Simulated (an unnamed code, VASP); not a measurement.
## Two plane-wave programs on Mo

```
CELL_PARAMETERS angstrom
-1.41390 1.57100 1.57100
1.41390 -1.57100 1.57100
1.41390 1.57100 -1.57100
ATOMIC_POSITIONS crystal
Mo 0.00000 0.00000 0.00000
```

Change from the starting cell: strain -0.1000 x Voigt [1, 0, 0, 0, 0, 0], atoms carried along.

Alike in both runs: task single point; functional PBEsol; k mesh 22 × 22 × 22; occupations gaussian, width 0.15 eV; no spin polarisation.

```csv
,VASP,unnamed code
version,VASP 6.6.1,unnamed code
potentials or method,"VASP PAW PBE potentials, release 64 (Mo_sv)","scalar-relativistic, plane waves, PAW"
plane-wave cutoff (eV),520,420
valence electrons in the cell,14,14
```

The unnamed code gave:

```
gap on the k mesh at the Fermi level (eV)                     : none
pressure (GPa)                                                : 33.2
traceless stress, the component that is largest in VASP (GPa) : 25.81
```

Which values does VASP return?

gap on the k mesh at the Fermi level (eV): none; pressure (GPa): 34.1; traceless stress, the component that is largest in VASP (GPa): 25.82.

VASP's potentials were made for PBE, not for PBEsol. A gap of «none» marks a metal or a gap that the smearing closes. Both programs put the cell under a high pressure, so it lies far from rest at this level. With one functional, cell and mesh, what is left measures potentials, basis and numerics.

How long it took:

|  | VASP | unnamed code |
| --- | --- | --- |
| wall time | not given | 6.1 s |
| run on | 1 core | 1 thread |
| processor | AMD EPYC 9R45 (Zen 5) | Intel Xeon at 2.7 GHz |
| launch command | `mpirun -np 1 vasp_std > vasp.out` | `dft run input.yaml --threads 1 --pin off --max-ram 2560MiB --backend cpu --events-out ev --progress --plain --runs-dir out` |

Each run was timed once on a shared host, so it is rough. A run may also have computed things that aren't shown. The unnamed code was a development build. These times show the scale of the cost.
